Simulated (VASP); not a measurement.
# Y2TiB3 (P6/mmm) in VASP: further runs

Runs on Y2TiB3. Level: PBE. Tasks: single point, relaxation of cell and atoms.

All numbers are computed with VASP 6.6.1; they aren't measurements. Logs are shortened: lines on timing, memory, paths and dates and some standing lists are left out, and cuts for length are marked.

## (1) The cell of the first run

It takes space group P6/mmm (No. 191, hexagonal). Conventional cell: a = 5.549 Å, b = 5.549 Å, c = 4.044 Å, α = 90.00°, β = 90.00°, γ = 120.00°. Within 3.4 Å of Y (site symmetry -6m2) lie 6 B at 2.58 Å and 3 Y at 3.20 Å and 3 Ti at 3.20 Å. Within 4.2 Å of Ti (site symmetry 6/mmm) lie 6 Y at 3.20 Å and 12 B at 3.43 Å and 2 Ti at 4.04 Å. Within 3.5 Å of B (site symmetry mmm) lie 4 Y at 2.58 Å and 4 B at 2.77 Å and 4 Ti at 3.43 Å.

The cell was generated, and may not be a known phase.

## (2) Single point, PBE

Contents of INCAR:

```
ALGO = Normal
EDIFF = 1E-7
ENCUT = 520
GGA = PE
ISIF = 2
ISMEAR = 0
LASPH = True
LCHARG = False
LREAL = False
LWAVE = False
NBANDS = 30
NELM = 80
PREC = Accurate
SIGMA = 0.1
```

Contents of KPOINTS:

```
k-points
0
Gamma
  6 6 6
```

Contents of POSCAR:

```
Y2TiB3
1.0
    5.5490301536     -0.0000000029      0.0000000000
   -2.7745150743      4.8056010809      0.0000000000
    0.0000000000      0.0000000000      4.0435465185
Y Ti B
2 1 3
Direct
    0.3333333333      0.6666666667      0.0000000000
    0.6666666667      0.3333333333      0.0000000000
    0.0000000000      0.0000000000      0.0000000000
    0.5000000000      0.0000000000      0.5000000000
    0.5000000000      0.5000000000      0.5000000000
    0.0000000000      0.5000000000      0.5000000000
```

Potentials or basis: VASP PAW PBE potentials, release 64 (Y_sv, Ti_sv, B).

Started as:

```console
> cat potpaw_PBE.64/Y_sv/POTCAR potpaw_PBE.64/Ti_sv/POTCAR potpaw_PBE.64/B/POTCAR > POTCAR
> mpirun -np 1 vasp_std > vasp.out
```

OUTCAR:

```text
EDIFF = 1E-7
   ENCUT = 520
   GGA = PE
   ISIF = 2
   ISMEAR = 0
   LASPH = True
   LREAL = False
   NELM = 80
   PREC = Accurate

 ion  position               nearest neighbor table
   1  0.333  0.667  0.000-   6 2.58   6 2.58   4 2.58   4 2.58   5 2.58   5 2.58   2 3.20   3 3.20
                             2 3.20   3 3.20   3 3.20   2 3.20
   2  0.667  0.333  0.000-   6 2.58   6 2.58   4 2.58   4 2.58   5 2.58   5 2.58   1 3.20   3 3.20
                             1 3.20   3 3.20   3 3.20   1 3.20
   3  0.000  0.000  0.000-   1 3.20   2 3.20   2 3.20   1 3.20   2 3.20   1 3.20
   4  0.500  0.000  0.500-   1 2.58   2 2.58   1 2.58   2 2.58
   5  0.500  0.500  0.500-   1 2.58   2 2.58   1 2.58   2 2.58
   6  0.000  0.500  0.500-   1 2.58   2 2.58   1 2.58   2 2.58

  LATTYP: Found a hexagonal cell.
 ALAT       =     5.5490301536
 C/A-ratio  =     0.7286942775

  Lattice vectors:

 A1 = (   5.5490301536,  -0.0000000029,   0.0000000000)
 A2 = (  -2.7745150743,   4.8056010809,   0.0000000000)
 A3 = (   0.0000000000,   0.0000000000,   4.0435465185)

Analysis of symmetry for initial positions (statically):
=====================================================================
 Subroutine PRICEL returns:
 Original cell was already a primitive cell.

 Routine SETGRP: Setting up the symmetry group for a
 hexagonal supercell.

 Subroutine GETGRP returns: Found 24 space group operations
 (whereof 24 operations were pure point group operations)
 out of a pool of 24 trial point group operations.

The static configuration has the point symmetry D_6h.

Analysis of symmetry for dynamics (positions and initial velocities):
=====================================================================
 Subroutine PRICEL returns:
 Original cell was already a primitive cell.

 Routine SETGRP: Setting up the symmetry group for a
 hexagonal supercell.

 Subroutine GETGRP returns: Found 24 space group operations
 (whereof 24 operations were pure point group operations)
 out of a pool of 24 trial point group operations.

The dynamic configuration has the point symmetry D_6h.

 Subroutine INISYM returns: Found 24 space group operations
 (whereof 24 operations are pure point group operations),
 and found     1 'primitive' translations

----------------------------------------------------------------------------------------

                                     Primitive cell

  volume of cell :     107.8269
[... 100 lines left out ...]
   NSW    =      0    number of steps for IOM
   IBRION =     -1    ionic relax: 0-MD 1-quasi-New 2-CG
   NFREE  =      0    steps in history (QN), initial steepest desc. (CG)
   ISIF   =      2    stress and relaxation
   ISYM   =      2    0-nonsym 1-usesym 2-fastsym
   POTIM  = 0.5000    time-step for ionic-motion
   TEBEG  =    0.0;   TEEND  =   0.0 temperature during run
   PSTRESS=    0.0 pullay stress
   NELECT =      43.0000    total number of electrons
   NUPDOWN=      -1.0000    fix difference up-down
   EMIN   =  10.00;   EMAX   =-10.00  energy-range for DOS
   EFERMI =   0.00;   METHOD = LEGACY
   ISMEAR =     0;   SIGMA  =   0.10  broadening in eV -4-tet -1-fermi 0-gaus
   EFERMI_NEDOS =   21; number of points for ismear=-14 and -15
   IALGO  =     38    algorithm
   IMIX   =      4    mixing-type and parameters
     AMIX     =   0.40;   BMIX     =  1.00
     AMIX_MAG =   1.60;   BMIX_MAG =  1.00
  volume/ion in A,a.u.               =      17.97       121.28
  Fermi-wavevector in a.u.,A,eV,Ry     =   1.205004  2.277128 19.756138  1.452035
  Thomas-Fermi vector in A             =   2.340713
   LORBIT       =      0    0 simple, 1 ext, 2 COOP (PROOUT), +10 PAW based schemes
   GGA     = PE    functional components
   LHFCALC =     F    Hartree Fock is set to
   AEXX    =    0.0000 exact exchange contribution
   IVDW    =     0    specifies the selected vdW correction
   LEPSILON=     F    determine dielectric tensor
   LRPA    =     F    only Hartree local field effects (RPA)
 non-spin polarized calculation
 Gauss-broadening in eV      SIGMA  =   0.10
  energy-cutoff  :      520.00
  volume of cell :      107.83
 maximum number of plane-waves:      2937
 NGX is ok and might be reduce to    42

 number of electron      43.0000006 magnetization

 Free energy of the ion-electron system (eV)
  ---------------------------------------------------
  ext. energy  EPLUGINS =         0.00000000
  ---------------------------------------------------
  free energy    TOTEN  =       -34.32002327 eV

  energy without entropy =      -34.27030761  energy(sigma->0) =      -34.29516544

 E-fermi :   3.7306     XC(G=0): -10.2398

 val. band max:        3.7254782918   @ k =   0.3333   0.1667   0.5000
 cond. band min:       3.7312726086   @ k =   0.5000   0.0000   0.5000
 fundamental gap:      0.0057943168
 Fermi energy:         3.7306189939

 k-point     1 :       0.0000    0.0000    0.0000
  band No.  band energies     occupation
      1     -53.9796      2.00000
      2     -37.1550      2.00000
      3     -37.0203      2.00000
      4     -30.3899      2.00000
      5     -30.1306      2.00000
      6     -30.1306      2.00000
[... 781 lines left out ...]
     29       6.1453      0.00000
     30       6.7682      0.00000

 [... further k-points ...]

------------------------ aborting loop because EDIFF is reached ----------------------------------------

  FORCE on cell =-STRESS in cart. coord.  units (eV):
  Direction    XX          YY          ZZ          XY          YZ          ZX
  --------------------------------------------------------------------------------------
  -------------------------------------------------------------------------------------
  Total       -0.1510986     -0.1510986     -0.0787722      0.0000000     -0.0000000      0.0000000
  in kB       -2.2451413     -2.2451413     -1.1704599      0.0000000     -0.0000000      0.0000000
  external PRESSURE =      -1.8869142 kB  Pullay stress =       0.0000000 kB

 VOLUME and BASIS-vectors are now :
 -----------------------------------------------------------------------------
  energy-cutoff  :      520.00
  volume of cell :      107.83
      direct lattice vectors                 reciprocal lattice vectors
     5.549030154 -0.000000003  0.000000000     0.180211672  0.104045257  0.000000000
    -2.774515074  4.805601081  0.000000000     0.000000000  0.208090514  0.000000000
     0.000000000  0.000000000  4.043546519     0.000000000  0.000000000  0.247307653

 POSITION                                       TOTAL-FORCE (eV/Angst)
 -----------------------------------------------------------------------------------
      0.00000      3.20373      0.00000         0.000000     -0.000000      0.000000
      2.77452      1.60187      0.00000        -0.000000      0.000000      0.000000
      0.00000      0.00000      0.00000         0.000000      0.000000      0.000000
      2.77452     -0.00000      2.02177         0.000000      0.000000      0.000000
      1.38726      2.40280      2.02177         0.000000      0.000000      0.000000
     -1.38726      2.40280      2.02177         0.000000      0.000000      0.000000
 -----------------------------------------------------------------------------------
    total drift:                               -0.000000      0.000000      0.000000

  FREE ENERGIE OF THE ION-ELECTRON SYSTEM (eV)
  ---------------------------------------------------
  free  energy   TOTEN  =       -34.3200232705 eV

  energy  without entropy=      -34.2703076092  energy(sigma->0) =      -34.29516544
```

stdout:

```text
POSCAR found type information on POSCAR Y TiB
 POSCAR found :  3 types and       6 ions
 scaLAPACK will be used
 LDA part: xc-table for (Slater+PW92), standard interpolation
 POSCAR, INCAR and KPOINTS ok, starting setup
 FFT: planning ... GRIDC
 FFT: planning ... GRID_SOFT
 FFT: planning ... GRID
 WAVECAR not read
 entering main loop
```

Wall time 3.1 min (1 thread of Intel Xeon Platinum 8259CL at 2.50GHz (Skylake/Cascade Lake), shared host); peak memory 0.29 GiB.

Results:

```
Free energy            : -34.3200 eV
Pressure               : -0.2 GPa
Band gap on the k mesh : zero (an odd number of electrons rules out a gap without spin polarisation)
```

Levels at points of the mesh, in eV from the Fermi level:
| k point | band 19 | band 20 | band 21 | band 22 | band 23 | band 24 |
| --- | --- | --- | --- | --- | --- | --- |
| (0.00, 0.00, 0.00) | -1.44 | -0.79 | -0.79 | -0.11 | 0.42 | 0.42 |
| (0.50, 0.00, 0.00) | -0.61 | -0.48 | -0.45 | -0.44 | -0.10 | 0.05 |
| (0.00, 0.00, 0.50) | -1.45 | -0.36 | -0.36 | 0.72 | 1.05 | 1.05 |
| (0.50, 0.00, 0.50) | -1.02 | 0.00 | 0.04 | 0.13 | 0.47 | 0.59 |

Caveat: an odd number of electrons without spin polarisation forces a metal; a magnetic or distorted state may lie lower.

## (3) Relaxation of cell and atoms, PBE

This run uses another cell than the first one, of 12.91 Å³/atom.

Contents of INCAR:

```
PREC     = Accurate       # precision mode
ENCUT    = 600            # plane-wave cutoff, eV
EDIFF    = 1E-6           # SCF threshold, eV
ISMEAR   = 0              # smearing method
SIGMA    = 0.1            # smearing width, eV
LREAL    = F              # projectors in reciprocal space
LASPH    = T              # aspherical terms in the spheres
NELM     = 100            # most SCF steps
ALGO     = Normal         # electronic algorithm
ISIF     = 3              # what is computed and relaxed
LWAVE    = F              # write WAVECAR
LCHARG   = F              # write CHGCAR
GGA      = PE             # functional
IBRION   = 2              # ionic algorithm
NSW      = 90             # ionic steps
EDIFFG   = -0.04          # ionic threshold
```

Contents of KPOINTS:

```
regular mesh
0
Gamma
  6 6 6
```

Contents of POSCAR:

```
Y2TiB3
1.0
    5.4400680900      0.0000000000      0.0000000000
   -2.7200340400      4.7112371600      0.0000000000
    0.0000000000      0.0000000000      3.0216030000
Y Ti B
2 1 3
Direct
    0.3333333300      0.6666666700      0.0000000000
    0.6666666700      0.3333333300      0.0000000000
    0.0000000000      0.0000000000      0.0000000000
    0.5000000000      0.0000000000      0.5000000000
    0.5000000000      0.5000000000      0.5000000000
    0.0000000000      0.5000000000      0.5000000000
```

Potentials or basis: VASP PAW PBE potentials, release 64 (Y_sv, Ti_sv, B).

Started as:

```console
> cat potpaw_PBE.64/Y_sv/POTCAR potpaw_PBE.64/Ti_sv/POTCAR potpaw_PBE.64/B/POTCAR > POTCAR
> mpirun -np 1 vasp_std > vasp.out
```

OUTCAR:

```text
PREC = Accurate
   ENCUT = 600
   EDIFF = 1E-6
   ISMEAR = 0
   LREAL = F
   LASPH = T
   NELM = 100
   ISIF = 3
   GGA = PE
   IBRION = 2
   NSW = 90
   EDIFFG = -0.04

 ion  position               nearest neighbor table
   1  0.333  0.667  0.000-   4 2.18   4 2.18   6 2.18   6 2.18   5 2.18   5 2.18   2 3.14   3 3.14
                             2 3.14   3 3.14   3 3.14   2 3.14
   2  0.667  0.333  0.000-   4 2.18   4 2.18   6 2.18   6 2.18   5 2.18   5 2.18   1 3.14   3 3.14
                             1 3.14   3 3.14   3 3.14   1 3.14
   3  0.000  0.000  0.000-   1 3.14   2 3.14   1 3.14   2 3.14   2 3.14   1 3.14
   4  0.500  0.000  0.500-   1 2.18   2 2.18   1 2.18   2 2.18
   5  0.500  0.500  0.500-   1 2.18   2 2.18   1 2.18   2 2.18
   6  0.000  0.500  0.500-   1 2.18   2 2.18   1 2.18   2 2.18

  LATTYP: Found a hexagonal cell.
 ALAT       =     5.4400680900
 C/A-ratio  =     0.5554347758

  Lattice vectors:

 A1 = (   5.4400680900,   0.0000000000,   0.0000000000)
 A2 = (  -2.7200340400,   4.7112371600,   0.0000000000)
 A3 = (   0.0000000000,   0.0000000000,   3.0216030000)

Analysis of symmetry for initial positions (statically):
=====================================================================
[... 163 lines left out ...]
 conjugate gradient relaxation of ions
 non-spin polarized calculation
 Gauss-broadening in eV      SIGMA  =   0.10
  energy-cutoff  :      600.00
  volume of cell :       77.44
 maximum number of plane-waves:      2622
 NGX is ok and might be reduce to    48

--------------------------------------- Ionic step        1  -------------------------------------------

 number of electron      43.0000003 magnetization

 Free energy of the ion-electron system (eV)
  ---------------------------------------------------
  ext. energy  EPLUGINS =         0.00000000
  ---------------------------------------------------
  free energy    TOTEN  =       -27.82623658 eV

  energy without entropy =      -27.79495097  energy(sigma->0) =      -27.81059378

------------------------ aborting loop because EDIFF is reached ----------------------------------------

  FORCE on cell =-STRESS in cart. coord.  units (eV):
  Direction    XX          YY          ZZ          XY          YZ          ZX
  --------------------------------------------------------------------------------------
  -------------------------------------------------------------------------------------
  Total       19.3751561     19.3751560     38.4201372      0.0000000      0.0000000      0.0000000
  in kB      400.8474141    400.8474133    794.8639272      0.0000004      0.0000000      0.0000000
  external PRESSURE =     532.1862515 kB  Pullay stress =       0.0000000 kB
[... 1669 lines left out ...]
--------------------------------------- Ionic step        9  -------------------------------------------

 number of electron      43.0000009 magnetization

 Free energy of the ion-electron system (eV)
  ---------------------------------------------------
  ext. energy  EPLUGINS =         0.00000000
  ---------------------------------------------------
  free energy    TOTEN  =       -34.30645931 eV

  energy without entropy =      -34.25655147  energy(sigma->0) =      -34.28150539

 E-fermi :   3.7457     XC(G=0): -10.2507

 val. band max:        3.7457446119   @ k =   0.5000  -0.0000   0.5000
 cond. band min:       3.7544297347   @ k =   0.3333   0.1667   0.0000
 fundamental gap:      0.0086851228
 Fermi energy:         3.7457446120
[... 705 lines left out ...]
  FREE ENERGIE OF THE ION-ELECTRON SYSTEM (eV)
  ---------------------------------------------------
  free  energy   TOTEN  =       -34.3064593100 eV

  energy  without entropy=      -34.2565514699  energy(sigma->0) =      -34.28150539

 reached required accuracy - stopping structural energy minimisation
```

OSZICAR:

```text
N       E                     dE             d eps       ncg     rms          rms(c)
DAV:   1     0.404105779025E+03    0.40411E+03   -0.23536E+04  1400   0.198E+03
DAV:   2     0.143946139014E+02   -0.38971E+03   -0.38519E+03  1423   0.513E+02
[... 204 lines left out ...]
DAV:   8    -0.343063492635E+02    0.45536E-02   -0.24731E-02  2220   0.479E-01    0.594E-02
DAV:   9    -0.343065023964E+02   -0.15313E-03   -0.13094E-03  2275   0.109E-01    0.189E-01
DAV:  10    -0.343064859411E+02    0.16455E-04   -0.32501E-05  1807   0.259E-02    0.162E-01
DAV:  11    -0.343064649208E+02    0.21020E-04   -0.79594E-04  2094   0.877E-02    0.603E-02
DAV:  12    -0.343064585420E+02    0.63788E-05   -0.54887E-05  2223   0.267E-02    0.135E-02
DAV:  13    -0.343064593100E+02   -0.76797E-06   -0.35273E-06  1444   0.820E-03
   9 F= -.34306459E+02 E0= -.34281505E+02  d E =-.174993E-01
```

Wall time 16 min (1 thread of Intel Xeon Platinum 8259CL at 2.50GHz (Skylake/Cascade Lake), shared host); peak memory 0.29 GiB.

What came out:

* Free energy: -34.3065 eV
* Relaxed volume: 17.92 Å³/atom
* Relaxed cell: a = 5.547 Å, b = 5.547 Å, c = 4.035 Å, α = 90.00°, β = 90.00°, γ = 120.00°
* Space group after relaxing (to 0.1 Å): P6/mmm (No. 191)
* Energy gained by relaxing: 1080.0 meV/atom
* Ionic steps: 9
* Pressure after relaxing: 0.1 GPa
* Band gap on the k mesh: zero (an odd number of electrons rules out a gap without spin polarisation)

Step by step:
| step | energy change (eV) | largest force (eV/Å) | pressure (GPa) | volume (Å³) |
| --- | --- | --- | --- | --- |
| 1 | 0.0000 | 0.0000 | 53.22 | 77.44 |
| 2 | -5.3727 | 0.0000 | -8.96 | 135.41 |
| 3 | -5.8885 | 0.0000 | -1.49 | 117.70 |
| 4 | -6.1713 | 0.0000 | -1.67 | 115.64 |
| 5 | -6.4251 | 0.0000 | -1.71 | 108.25 |
| 6 | -6.4614 | 0.0000 | -1.85 | 110.76 |
| 7 | -6.4627 | 0.0000 | -1.84 | 110.54 |
| 8 | -6.4739 | 0.0000 | 1.16 | 105.78 |
| 9 | -6.4802 | 0.0000 | 0.09 | 107.54 |

Final structure:
```xyz
6
Lattice="5.5475 0.0000 0.0000 -2.7737 4.8042 0.0000 0.0000 0.0000 4.0351" Properties=species:S:1:pos:R:3 pbc="T T T"
Y     0.0000    3.2028    0.0000
Y     2.7737    1.6014    0.0000
Ti    0.0000    0.0000    0.0000
B     2.7737    0.0000    2.0175
B     1.3869    2.4021    2.0175
B    -1.3869    2.4021    2.0175
```

Caveat: the volume moved by over 15 % at a fixed basis, so the end points are rough; an odd number of electrons without spin polarisation forces a metal; a magnetic or distorted state may lie lower.
